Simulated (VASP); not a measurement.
Wanted: the native input for a VASP 6.6.1 run.

| Quantity | Value |
| --- | --- |
| Task | single point |
| Functional | PBE |
| Potentials or basis | VASP PAW PBE potentials, release 64 (Cs_sv, Ni, N) |
| Cutoff | 520 eV |
| k mesh | 6 × 6 × 8 |
| Occupations | fermi-dirac, width 0.05 eV |
| Spin | no spin polarisation |
| Dipole correction | no |
| Further INCAR settings | ALGO = Normal; EDIFF = 1e-06; NBANDS = 19 |

The structure of CsNiN lies in POSCAR:

```
CsNiN
1.0
    5.5369659567      0.0000000000      0.0000000000
   -2.7684829784      4.7951531784      0.0000000000
    0.0000000000      0.0000000000      3.4466570000
Cs Ni N
1 1 1
Direct
    0.6666666667      0.3333333333      0.5000000000
    0.3333333333      0.6666666667      0.0000000000
    0.3333333333      0.6666666667      0.5000000000
```

These files were run (other wordings do the same):

INCAR

```
PREC = Accurate ; ENCUT = 520
EDIFF = 1E-6 ; ISMEAR = -1
SIGMA = 0.05 ; LREAL = False
LASPH = True ; NELM = 100
ALGO = Normal ; ISIF = 2
LWAVE = False ; LCHARG = False
GGA = PE ; NBANDS = 19
```

KPOINTS

```
regular mesh
0
Gamma
  6 6 8
```

Potentials or basis: VASP PAW PBE potentials, release 64 (Cs_sv, Ni, N).

The run is started by

```console
$ cat potpaw_PBE.64/Cs_sv/POTCAR potpaw_PBE.64/Ni/POTCAR potpaw_PBE.64/N/POTCAR > POTCAR
$ mpirun -np 1 vasp_std > vasp.out
```

Results of the run:

| Item | Value |
| --- | --- |
| Pressure | 0.1 GPa |
| Band gap on the k mesh | zero (band 12 reaches 2.77 eV, above the bottom of band 13 at 0.31 eV) |

Caveat: spin-orbit coupling is left out, which moves the levels of the heavy elements; the run has no spin polarisation.

Wall time 55 s on 1 thread of Intel(R) Xeon(R) Platinum 8488C (Sapphire Rapids), on a shared host, peak memory 0.25 GiB.
